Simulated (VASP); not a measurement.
# Cu3O2 (R-3m) in VASP: relaxation of cell and atoms with PBE

Aim: the relaxation of cell and atoms of Cu3O2 with PBE.

All numbers are computed with VASP 6.6.1; they aren't measurements. Logs are shortened: lines on timing, memory, paths and dates and some standing lists are left out, and cuts for length are marked.

### Step 1. The cell of the first run

Symmetry: R-3m, No. 166, trigonal system. The conventional cell has a = 5.916 Å, b = 5.916 Å, c = 6.600 Å, α = 90.00°, β = 90.00°, γ = 120.00°. Within 2.4 Å of Cu (site symmetry 2/m) lie 2 O at 1.83 Å. O (site symmetry 3m) has 3 Cu at 1.83 Å within 2.4 Å.

### Step 2. Relaxation of cell and atoms, PBE

INCAR reads:

```
SYSTEM = Cu3O2
PREC = Accurate
ENCUT = 600
EDIFF = 1E-6
ISMEAR = 0
SIGMA = 0.1
LREAL = .FALSE.
LASPH = .TRUE.
NELM = 80
ALGO = Normal
ISIF = 3
LWAVE = .FALSE.
LCHARG = .FALSE.
GGA = PE
IBRION = 2
NSW = 100
EDIFFG = -0.01
```

KPOINTS reads:

```
regular mesh
0
G
  12 12 12
  0 0 0
```

POSCAR reads:

```
Cu3O2
1.0
    2.9582488211      1.7079457532      2.1999138095
   -2.9582488211      1.7079457532      2.1999138095
    0.0000000000     -3.4158915064      2.1999138095
Cu O
3 2
Direct
    0.5000000000      0.0000000000      0.0000000000
    0.0000000000      0.5000000000      0.0000000000
    0.0000000000      0.0000000000      0.5000000000
    0.2644065019      0.2644065019      0.2644065019
    0.7355934981      0.7355934981      0.7355934981
```

Potentials or basis: VASP PAW PBE potentials, release 64 (Cu, O).

Command:

```sh
$ cat potpaw_PBE.64/Cu/POTCAR potpaw_PBE.64/O/POTCAR > POTCAR
$ mpirun -np 1 vasp_std > vasp.out
```

OUTCAR:

```text
SYSTEM = Cu3O2
   PREC = Accurate
   ENCUT = 600
   EDIFF = 1E-6
   ISMEAR = 0
   LREAL = .FALSE.
   LASPH = .TRUE.
   NELM = 80
   ISIF = 3
   GGA = PE
   IBRION = 2
   NSW = 100
   EDIFFG = -0.01

 ion  position               nearest neighbor table
   1  0.500  0.000  0.000-   4 1.83   5 1.83   3 2.79   3 2.79   2 2.79   2 2.79
   2  0.000  0.500  0.000-   4 1.83   5 1.83   3 2.79   3 2.79   1 2.79   1 2.79
   3  0.000  0.000  0.500-   4 1.83   5 1.83   1 2.79   2 2.79   2 2.79   1 2.79
   4  0.264  0.264  0.264-   1 1.83   2 1.83   3 1.83
   5  0.736  0.736  0.736-   1 1.83   2 1.83   3 1.83

  LATTYP: Found a trigonal (rhomboedric) cell.
 ALAT       =     4.0629958839
 COS(alpha) =    -0.0602459720

  Lattice vectors:

 A1 = (   2.9582488211,   1.7079457532,   2.1999138095)
 A2 = (  -2.9582488211,   1.7079457532,   2.1999138095)
 A3 = (   0.0000000000,  -3.4158915064,   2.1999138095)

Analysis of symmetry for initial positions (statically):
=====================================================================
 Subroutine PRICEL returns:
 Original cell was already a primitive cell.

 Routine SETGRP: Setting up the symmetry group for a
 trigonal (rhombohedral) supercell.

 Subroutine GETGRP returns: Found 12 space group operations
 (whereof 12 operations were pure point group operations)
 out of a pool of 12 trial point group operations.

The static configuration has the point symmetry D_3d.

Analysis of symmetry for dynamics (positions and initial velocities):
=====================================================================
 Subroutine PRICEL returns:
 Original cell was already a primitive cell.

 Routine SETGRP: Setting up the symmetry group for a
 trigonal (rhombohedral) supercell.

 Subroutine GETGRP returns: Found 12 space group operations
 (whereof 12 operations were pure point group operations)
 out of a pool of 12 trial point group operations.

The dynamic configuration has the point symmetry D_3d.

 Subroutine INISYM returns: Found 12 space group operations
 (whereof 12 operations are pure point group operations),
 and found     1 'primitive' translations

----------------------------------------------------------------------------------------

                                     Primitive cell
[... 96 lines left out ...]
   NELM   =     80;   NELMIN=  2; NELMDL= -5     # of ELM steps
   EDIFF  = 0.1E-05   stopping-criterion for ELM
   LREAL  =      F    real-space projection
   EDIFFG = -.1E-01   stopping-criterion for IOM
   NSW    =    100    number of steps for IOM
   IBRION =      2    ionic relax: 0-MD 1-quasi-New 2-CG
   NFREE  =      1    steps in history (QN), initial steepest desc. (CG)
   ISIF   =      3    stress and relaxation
   ISYM   =      2    0-nonsym 1-usesym 2-fastsym
   POTIM  = 0.5000    time-step for ionic-motion
   TEBEG  =    0.0;   TEEND  =   0.0 temperature during run
   PSTRESS=    0.0 pullay stress
   NELECT =      45.0000    total number of electrons
   NUPDOWN=      -1.0000    fix difference up-down
   EMIN   =  10.00;   EMAX   =-10.00  energy-range for DOS
   EFERMI =   0.00;   METHOD = LEGACY
   ISMEAR =     0;   SIGMA  =   0.10  broadening in eV -4-tet -1-fermi 0-gaus
   EFERMI_NEDOS =   21; number of points for ismear=-14 and -15
   IALGO  =     38    algorithm
   IMIX   =      4    mixing-type and parameters
     AMIX     =   0.40;   BMIX     =  1.00
     AMIX_MAG =   1.60;   BMIX_MAG =  1.00
  volume/ion in A,a.u.               =      13.34        90.01
  Fermi-wavevector in a.u.,A,eV,Ry     =   1.435899  2.713455 28.052557  2.061805
  Thomas-Fermi vector in A             =   2.555146
   LORBIT       =      0    0 simple, 1 ext, 2 COOP (PROOUT), +10 PAW based schemes
   GGA     = PE    functional components
   LHFCALC =     F    Hartree Fock is set to
   AEXX    =    0.0000 exact exchange contribution
   IVDW    =     0    specifies the selected vdW correction
   LEPSILON=     F    determine dielectric tensor
   LRPA    =     F    only Hartree local field effects (RPA)
 conjugate gradient relaxation of ions
 non-spin polarized calculation
 Gauss-broadening in eV      SIGMA  =   0.10
  energy-cutoff  :      600.00
  volume of cell :       66.69
 maximum number of plane-waves:      2250
   NGX = 17   NGY = 17   NGZ = 17

--------------------------------------- Ionic step        1  -------------------------------------------

 number of electron      44.9999975 magnetization

 Free energy of the ion-electron system (eV)
  ---------------------------------------------------
  ext. energy  EPLUGINS =         0.00000000
  ---------------------------------------------------
  free energy    TOTEN  =       -23.10670146 eV

  energy without entropy =      -23.07582401  energy(sigma->0) =      -23.09126273

------------------------ aborting loop because EDIFF is reached ----------------------------------------

  FORCE on cell =-STRESS in cart. coord.  units (eV):
  Direction    XX          YY          ZZ          XY          YZ          ZX
  --------------------------------------------------------------------------------------
  -------------------------------------------------------------------------------------
  Total        0.3866934      0.3866934      0.0670746      0.0000000      0.0000000      0.0000000
  in kB        9.2899121      9.2899121      1.6113976      0.0000000      0.0000000      0.0000000
  external PRESSURE =       6.7304073 kB  Pullay stress =       0.0000000 kB
[... 260 lines left out ...]
--------------------------------------- Ionic step        8  -------------------------------------------

 number of electron      44.9999976 magnetization

 Free energy of the ion-electron system (eV)
  ---------------------------------------------------
  ext. energy  EPLUGINS =         0.00000000
  ---------------------------------------------------
  free energy    TOTEN  =       -23.10781800 eV

  energy without entropy =      -23.07679365  energy(sigma->0) =      -23.09230583

 E-fermi :   3.2788     XC(G=0): -10.5513

 val. band max:        3.2775184125   @ k =   0.5000   0.3333   0.0833
 cond. band min:       3.2848591015   @ k =   0.4167   0.3333   0.0833
 fundamental gap:      0.0073406890
 Fermi energy:         3.2787750968

 k-point     1 :       0.0000    0.0000    0.0000
  band No.  band energies     occupation
      1     -15.5047      2.00000
      2     -14.6567      2.00000
      3      -2.9436      2.00000
      4      -2.9436      2.00000
      5      -2.0105      2.00000
      6      -0.8858      2.00000
[... 709 lines left out ...]
     26       8.1231      0.00000
     27       9.7007      0.00000

 [... further k-points ...]
[... 5 lines left out ...]
  --------------------------------------------------------------------------------------
  -------------------------------------------------------------------------------------
  Total        0.0339030      0.0339030      0.0239555      0.0000000      0.0000000      0.0000000
  in kB        0.8121563      0.8121563      0.5738596      0.0000000      0.0000000      0.0000000
  external PRESSURE =       0.7327240 kB  Pullay stress =       0.0000000 kB
[... 20 lines left out ...]
  FREE ENERGIE OF THE ION-ELECTRON SYSTEM (eV)
  ---------------------------------------------------
  free  energy   TOTEN  =       -23.1078180036 eV

  energy  without entropy=      -23.0767936518  energy(sigma->0) =      -23.09230583

 reached required accuracy - stopping structural energy minimisation
```

OSZICAR:

```text
N       E                     dE             d eps       ncg     rms          rms(c)
DAV:   1     0.452249466951E+03    0.45225E+03   -0.23172E+04 10254   0.278E+03
DAV:   2     0.504156597042E+02   -0.40183E+03   -0.38811E+03 10322   0.483E+02
DAV:   3    -0.253500393846E+02   -0.75766E+02   -0.72937E+02 15442   0.230E+02
DAV:   4    -0.304932339200E+02   -0.51432E+01   -0.50464E+01 15163   0.654E+01
[... 64 lines left out ...]
DAV:   2    -0.231079515150E+02    0.26313E-03   -0.18507E-03 13349   0.969E-01    0.792E-02
DAV:   3    -0.231078607463E+02    0.90769E-04   -0.46225E-04 14162   0.613E-01    0.521E-02
DAV:   4    -0.231078195846E+02    0.41162E-04   -0.74890E-05 16969   0.194E-01    0.127E-02
DAV:   5    -0.231078180785E+02    0.15061E-05   -0.17234E-05 14546   0.412E-02    0.442E-03
DAV:   6    -0.231078180036E+02    0.74886E-07   -0.96862E-07  5435   0.258E-02
   8 F= -.23107818E+02 E0= -.23092306E+02  d E =-.214342E-03
```

Wall time 9.6 min (1 thread of Intel Xeon 6975P-C (Granite Rapids), shared host); peak memory 0.43 GiB.

What came out:

```yaml
Free_energy: -23.1078 eV
Relaxed_volume: 13.38 Å³/atom
Relaxed_cell: a = 4.068 Å, b = 4.068 Å, c = 4.068 Å, α = 93.72°, β = 93.72°, γ = 93.72°
Space_group_after_relaxing_to_0.1_Å: R-3m (No. 166)
Energy_gained_by_relaxing: 0.2 meV/atom
Ionic_steps: 8
Pressure_after_relaxing: 0.1 GPa
Band_gap_on_the_k_mesh: zero (an odd number of electrons rules out a gap without spin polarisation)
```

Step by step:
| step | energy change (eV) | largest force (eV/Å) | pressure (GPa) | volume (Å³) |
| --- | --- | --- | --- | --- |
| 1 | 0.0000 | 0.0586 | 0.67 | 66.69 |
| 2 | -0.0004 | 0.0566 | -0.52 | 67.23 |
| 3 | -0.0009 | 0.0071 | -0.06 | 67.00 |
| 4 | -0.0009 | 0.0064 | 0.00 | 66.99 |
| 5 | -0.0009 | 0.0060 | 0.01 | 66.98 |
| 6 | -0.0011 | 0.0059 | -0.07 | 66.94 |
| 7 | -0.0011 | 0.0023 | 0.11 | 66.86 |
| 8 | -0.0011 | 0.0014 | 0.07 | 66.88 |

Final structure:
```
Cu O
1.0
     2.96834    1.71377    2.19125
    -2.96834    1.71377    2.19125
     0.00000   -3.42755    2.19125
Cu O
3 2
Direct
  0.50000 0.00000 0.00000
  0.00000 0.50000 0.00000
  0.00000 0.00000 0.50000
  0.26419 0.26419 0.26419
  0.73581 0.73581 0.73581
```

Levels at points of the mesh, in eV from the Fermi level:
| k point | band 18 | band 19 | band 20 | band 21 | band 22 | band 23 | band 24 | band 25 | band 26 | band 27 |
| --- | --- | --- | --- | --- | --- | --- | --- | --- | --- | --- |
| (0.00, 0.00, 0.00) | -1.62 | -1.62 | -1.31 | -0.75 | 0.32 | 0.32 | 1.61 | 2.95 | 2.95 | 9.82 |
| (0.50, 0.00, 0.00) | -1.75 | -1.54 | -1.31 | -0.93 | -0.47 | 0.19 | 3.41 | 3.52 | 4.91 | 6.98 |
| (0.50, 0.50, 0.00) | -1.72 | -1.33 | -1.32 | -1.01 | -0.54 | 0.07 | 3.07 | 3.72 | 5.01 | 5.52 |
| (0.50, 0.50, 0.50) | -1.59 | -1.59 | -1.40 | -0.48 | -0.48 | 0.06 | 3.89 | 4.81 | 4.81 | 5.81 |

Caveat: an odd number of electrons without spin polarisation forces a metal; a magnetic or distorted state may lie lower. With open d or f shells a metallic result of PBE can be an artefact of self-interaction; +U or a hybrid may open a gap.
